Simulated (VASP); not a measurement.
# Bi2Te3 (R-3m) in VASP: a series of runs

Bi2Te3 is run at these levels: PBE, PBEsol+D4, BLYP+D4; tasks: single point.

Everything below comes from runs of VASP 6.6.1. Logs are shortened: lines on timing, memory, paths and dates and some standing lists are left out, and cuts for length are marked.

**Experimental background.**

“Vacancy and Antisite-Induced Ferromagnetism in Liquid-Phase Exfoliated Bi2Te3”, 2024, arxiv:2412.10539 quotes, for a bulk crystal of Bi2Te3: band gap 0.17 eV.

The runs below are set against these values where they give the same quantity.

### 1 The cell of the first run

Symmetry: R-3m, No. 166, trigonal system. The conventional cell has a = 4.415 Å, b = 4.415 Å, c = 30.699 Å, α = 90.00°, β = 90.00°, γ = 120.00°. Within 4.1 Å of Bi (site symmetry 3m) lie 6 Te at 3.09 to 3.27 Å. Te (site symmetry 3m) has 3 Bi at 3.09 Å and 3 Te at 3.66 Å within 4.1 Å. Te (site symmetry -3m) has 6 Bi at 3.27 Å and 12 Te at 4.42 to 4.58 Å within 4.6 Å.

### 2 Single point, PBE

Input file INCAR:

```
  ALGO = Normal
  EDIFF = 1E-6
  ENCUT = 520
  GGA = PE
  ISIF = 2
  ISMEAR = -1
  LASPH = True
  LCHARG = False
  LREAL = False
  LWAVE = False
  NBANDS = 32
  NELM = 100
  PREC = Accurate
  SIGMA = 0.05
```

Input file KPOINTS:

```
k-points
0
Gamma
  7 7 7
```

Input file POSCAR:

```
Bi2Te3
1.0
    2.2075236021      1.2745143459     10.2329909245
   -2.2075236021      1.2745143459     10.2329909245
    0.0000000000     -2.5490286918     10.2329909245
Bi Te
2 3
Direct
    0.6000000000      0.6000000000      0.6000000000
    0.4000000000      0.4000000000      0.4000000000
    0.7905000000      0.7905000000      0.7905000000
    0.2095000000      0.2095000000      0.2095000000
    0.0000000000      0.0000000000      0.0000000000
```

Potentials or basis: VASP PAW PBE potentials, release 64 (Bi_d, Te).

Run with:

```bash
cat potpaw_PBE.64/Bi_d/POTCAR potpaw_PBE.64/Te/POTCAR > POTCAR
mpirun -np 1 vasp_std > vasp.out
```

OUTCAR:

```text
EDIFF = 1E-6
   ENCUT = 520
   GGA = PE
   ISIF = 2
   ISMEAR = -1
   LASPH = True
   LREAL = False
   NELM = 100
   PREC = Accurate

 ion  position               nearest neighbor table
   1  0.600  0.600  0.600-   4 3.09   4 3.09   4 3.09   5 3.27   5 3.27   5 3.27
   2  0.400  0.400  0.400-   3 3.09   3 3.09   3 3.09   5 3.27   5 3.27   5 3.27
   3  0.791  0.791  0.791-   2 3.09   2 3.09   2 3.09   4 3.66   4 3.66   4 3.66
   4  0.209  0.209  0.209-   1 3.09   1 3.09   1 3.09   3 3.66   3 3.66   3 3.66
   5  0.000  0.000  0.000-   1 3.27   2 3.27   1 3.27   1 3.27   2 3.27   2 3.27

  LATTYP: Found a trigonal (rhomboedric) cell.
 ALAT       =    10.5456934591
 COS(alpha) =     0.9123624111

  Lattice vectors:

 A1 = (   2.2075236021,   1.2745143459,  10.2329909245)
 A2 = (  -2.2075236021,   1.2745143459,  10.2329909245)
 A3 = (   0.0000000000,  -2.5490286918,  10.2329909245)

Analysis of symmetry for initial positions (statically):
=====================================================================
 Subroutine PRICEL returns:
 Original cell was already a primitive cell.

 Routine SETGRP: Setting up the symmetry group for a
 trigonal (rhombohedral) supercell.

 Subroutine GETGRP returns: Found 12 space group operations
 (whereof 12 operations were pure point group operations)
 out of a pool of 12 trial point group operations.

The static configuration has the point symmetry D_3d.

Analysis of symmetry for dynamics (positions and initial velocities):
=====================================================================
 Subroutine PRICEL returns:
 Original cell was already a primitive cell.

 Routine SETGRP: Setting up the symmetry group for a
 trigonal (rhombohedral) supercell.

 Subroutine GETGRP returns: Found 12 space group operations
 (whereof 12 operations were pure point group operations)
 out of a pool of 12 trial point group operations.

The dynamic configuration has the point symmetry D_3d.

 Subroutine INISYM returns: Found 12 space group operations
 (whereof 12 operations are pure point group operations),
 and found     1 'primitive' translations

----------------------------------------------------------------------------------------

                                     Primitive cell

  volume of cell :     172.7444

  direct lattice vectors                    reciprocal lattice vectors
     2.207523602  1.274514346 10.232990924     0.226498145  0.130768765  0.032574380
    -2.207523602  1.274514346 10.232990924    -0.226498145  0.130768765  0.032574380
     0.000000000 -2.549028692 10.232990924     0.000000000 -0.261537529  0.032574380

  length of vectors
    10.545693459 10.545693459 10.545693459     0.263558285  0.263558285  0.263558285

  position of ions in fractional coordinates (direct lattice)
     0.600000000  0.600000000  0.600000000
     0.400000000  0.400000000  0.400000000
     0.790500000  0.790500000  0.790500000
     0.209500000  0.209500000  0.209500000
     0.000000000  0.000000000  0.000000000

  ion indices of the primitive-cell ions
   primitive index   ion index
                 1           1
                 2           2
                 3           3
                 4           4
                 5           5

----------------------------------------------------------------------------------------

 KPOINTS: k-points

Automatic generation of k-mesh.
 Grid dimensions read from file:
 generate k-points for:    7    7    7

 Generating k-lattice:

  Cartesian coordinates                     Fractional coordinates (reciprocal lattice)
     0.032356878  0.018681252  0.004653483     0.142857143  0.000000000  0.000000000
    -0.032356878  0.018681252  0.004653483     0.000000000  0.142857143  0.000000000
     0.000000000 -0.037362504  0.004653483     0.000000000  0.000000000  0.142857143

  Length of vectors
     0.037651184  0.037651184  0.037651184

  Shift w.r.t. Gamma in fractional coordinates (k-lattice)
     0.000000000  0.000000000  0.000000000

 Subroutine IBZKPT returns following result:
 ===========================================

 Found     44 irreducible k-points:

 Following reciprocal coordinates:
            Coordinates               Weight
  0.000000  0.000000  0.000000      1.000000
  0.142857  0.000000  0.000000      6.000000
  0.285714  0.000000  0.000000      6.000000
  0.428571  0.000000  0.000000      6.000000
  0.142857  0.142857  0.000000      6.000000
  0.285714  0.142857  0.000000     12.000000
[... 16 lines left out ...]
  0.285714  0.285714  0.142857      6.000000
  0.428571  0.285714  0.142857     12.000000
 [... further k-points ...]
   k-points           NKPTS =     44   k-points in BZ     NKDIM =     44   number of bands    NBANDS=     32
   number of dos      NEDOS =    301   number of ions     NIONS =      5
   total plane-waves  NPLWV = 512000
   dimension x,y,z NGX =    80 NGY =   80 NGZ =   80
   dimension x,y,z NGXF=   160 NGYF=  160 NGZF=  160
   ions per type =               2   3
   NGX,Y,Z   is equivalent  to a cutoff of  12.61, 12.61, 12.61 a.u.
   NGXF,Y,Z  is equivalent  to a cutoff of  25.22, 25.22, 25.22 a.u.
 SYSTEM =  unknown system
   PREC   = accura    normal or accurate (medium, high low for compatibility)
   ISTART =      0    job   : 0-new  1-cont  2-samecut
   ICHARG =      2    charge: 1-file 2-atom 10-const
   ISPIN  =      1    spin polarized calculation?
   LNONCOLLINEAR =      F non collinear calculations
   LSORBIT =      F    spin-orbit coupling
   LASPH  =      T    aspherical Exc in radial PAW
   ENCUT  =  520.0 eV  38.22 Ry    6.18 a.u.  19.61 19.61 19.61*2*pi/ulx,y,z
   NELM   =    100;   NELMIN=  2; NELMDL= -5     # of ELM steps
   EDIFF  = 0.1E-05   stopping-criterion for ELM
   LREAL  =      F    real-space projection
   EDIFFG = 0.1E-04   stopping-criterion for IOM
   NSW    =      0    number of steps for IOM
   IBRION =     -1    ionic relax: 0-MD 1-quasi-New 2-CG
   NFREE  =      0    steps in history (QN), initial steepest desc. (CG)
   ISIF   =      2    stress and relaxation
   ISYM   =      2    0-nonsym 1-usesym 2-fastsym
   POTIM  = 0.5000    time-step for ionic-motion
   TEBEG  =    0.0;   TEEND  =   0.0 temperature during run
   PSTRESS=    0.0 pullay stress
   NELECT =      48.0000    total number of electrons
   NUPDOWN=      -1.0000    fix difference up-down
   EMIN   =  10.00;   EMAX   =-10.00  energy-range for DOS
   EFERMI =   0.00;   METHOD = LEGACY
   ISMEAR =    -1;   SIGMA  =   0.05  broadening in eV -4-tet -1-fermi 0-gaus
   EFERMI_NEDOS =   21; number of points for ismear=-14 and -15
   IALGO  =     38    algorithm
   IMIX   =      4    mixing-type and parameters
     AMIX     =   0.40;   BMIX     =  1.00
     AMIX_MAG =   1.60;   BMIX_MAG =  1.00
  volume/ion in A,a.u.               =      34.55       233.15
  Fermi-wavevector in a.u.,A,eV,Ry     =   1.068285  2.018767 15.527425  1.141234
  Thomas-Fermi vector in A             =   2.203929
   LORBIT       =      0    0 simple, 1 ext, 2 COOP (PROOUT), +10 PAW based schemes
   GGA     = PE    functional components
   LHFCALC =     F    Hartree Fock is set to
   AEXX    =    0.0000 exact exchange contribution
   IVDW    =     0    specifies the selected vdW correction
   LEPSILON=     F    determine dielectric tensor
   LRPA    =     F    only Hartree local field effects (RPA)
 non-spin polarized calculation
  energy-cutoff  :      520.00
  volume of cell :      172.74
 maximum number of plane-waves:      4677
   NGX = 39   NGY = 39   NGZ = 39

 number of electron      47.9999999 magnetization

 Free energy of the ion-electron system (eV)
  ---------------------------------------------------
  ext. energy  EPLUGINS =         0.00000000
  ---------------------------------------------------
  free energy    TOTEN  =       -18.36496498 eV

  energy without entropy =      -18.36479794  energy(sigma->0) =      -18.36488146

 E-fermi :   6.1072     XC(G=0):  -9.2408

 val. band max:        5.9586546007   @ k =   0.0000   0.0000   0.0000
 cond. band min:       6.2500090137   @ k =   0.0000   0.0000   0.0000
 fundamental gap:      0.2913544131
 Fermi energy:         6.1071581029

 k-point     1 :       0.0000    0.0000    0.0000
  band No.  band energies     occupation
      1     -17.2235      2.00000
      2     -17.2235      2.00000
      3     -17.2222      2.00000
      4     -17.2222      2.00000
      5     -17.2169      2.00000
      6     -17.2157      2.00000
[... 24 lines left out ...]
     31      10.8270      0.00000
     32      11.3337      0.00000

 k-point     2 :       0.1429    0.0000    0.0000
  band No.  band energies     occupation
      1     -17.2248      2.00000
      2     -17.2233      2.00000
      3     -17.2215      2.00000
      4     -17.2202      2.00000
      5     -17.2157      2.00000
      6     -17.2147      2.00000
[... 24 lines left out ...]
     31      10.3267      0.00000
     32      10.9663      0.00000

 k-point     3 :       0.2857    0.0000    0.0000
  band No.  band energies     occupation
      1     -17.2284      2.00000
      2     -17.2265      2.00000
      3     -17.2186      2.00000
      4     -17.2170      2.00000
      5     -17.2169      2.00000
      6     -17.2149      2.00000
[... 24 lines left out ...]
     31       9.9457      0.00000
     32      11.4612      0.00000

 k-point     4 :       0.4286    0.0000    0.0000
  band No.  band energies     occupation
      1     -17.2317      2.00000
      2     -17.2294      2.00000
      3     -17.2185      2.00000
      4     -17.2182      2.00000
      5     -17.2163      2.00000
      6     -17.2158      2.00000
[... 654 lines left out ...]
     31       9.6499      0.00000
     32      11.6489      0.00000

 k-point    23 :       0.2857    0.2857    0.1429
  band No.  band energies     occupation
      1     -17.2248      2.00000
      2     -17.2233      2.00000
      3     -17.2215      2.00000
      4     -17.2203      2.00000
      5     -17.2157      2.00000
      6     -17.2146      2.00000
[... 24 lines left out ...]
     31      10.6124      0.00000
     32      10.9229      0.00000

 k-point    24 :       0.4286    0.2857    0.1429
  band No.  band energies     occupation
      1     -17.2263      2.00000
      2     -17.2249      2.00000
      3     -17.2194      2.00000
      4     -17.2192      2.00000
      5     -17.2151      2.00000
      6     -17.2150      2.00000
[... 24 lines left out ...]
     31      10.4545      0.00000
     32      10.4973      0.00000

 [... further k-points ...]

------------------------ aborting loop because EDIFF is reached ----------------------------------------

  FORCE on cell =-STRESS in cart. coord.  units (eV):
  Direction    XX          YY          ZZ          XY          YZ          ZX
  --------------------------------------------------------------------------------------
  -------------------------------------------------------------------------------------
  Total        0.9944219      0.9944219      0.7176066      0.0000000     -0.0000000      0.0000000
  in kB        9.2231089      9.2231089      6.6556902      0.0000000     -0.0000000      0.0000000
  external PRESSURE =       8.3673027 kB  Pullay stress =       0.0000000 kB

 VOLUME and BASIS-vectors are now :
 -----------------------------------------------------------------------------
  energy-cutoff  :      520.00
  volume of cell :      172.74
      direct lattice vectors                 reciprocal lattice vectors
     2.207523602  1.274514346 10.232990924     0.226498145  0.130768765  0.032574380
    -2.207523602  1.274514346 10.232990924    -0.226498145  0.130768765  0.032574380
     0.000000000 -2.549028692 10.232990924     0.000000000 -0.261537529  0.032574380

 POSITION                                       TOTAL-FORCE (eV/Angst)
 -----------------------------------------------------------------------------------
      0.00000      0.00000     18.41938         0.000000     -0.000000     -0.075691
      0.00000      0.00000     12.27959         0.000000     -0.000000      0.075691
      0.00000      0.00000     24.26754         0.000000     -0.000000     -0.150190
      0.00000      0.00000      6.43143         0.000000      0.000000      0.150190
      0.00000      0.00000      0.00000         0.000000     -0.000000     -0.000000
 -----------------------------------------------------------------------------------
    total drift:                               -0.000000     -0.000000     -0.000000

  FREE ENERGIE OF THE ION-ELECTRON SYSTEM (eV)
  ---------------------------------------------------
  free  energy   TOTEN  =       -18.3649649810 eV

  energy  without entropy=      -18.3647979365  energy(sigma->0) =      -18.36488146
```

It took 13 min on 1 thread of Intel Xeon 6975P-C (Granite Rapids), shared host; peak memory 0.99 GiB.

What came out:

* Free energy: -18.3650 eV
* Pressure: 0.8 GPa
* Largest force: 0.150 eV/Å
* Band gap on the k mesh: 0.29 eV

Forces on the atoms (eV/Å):
```
Bi   0.000  0.000 -0.076
Bi   0.000  0.000  0.076
Te   0.000  0.000 -0.150
Te   0.000  0.000  0.150
Te   0.000  0.000  0.000
```

Levels at points of the mesh, in eV from the valence-band top:
```tsv
k point	band 20	band 21	band 22	band 23	band 24	band 25	band 26	band 27	band 28	band 29
(0.00, 0.00, 0.00)	-1.65	-1.65	-0.82	-0.82	0.00	0.29	0.68	0.68	1.97	2.09
```

Caveat: spin-orbit coupling is left out, which moves the levels of the heavy elements.

(Continued in part 2 of 2.)
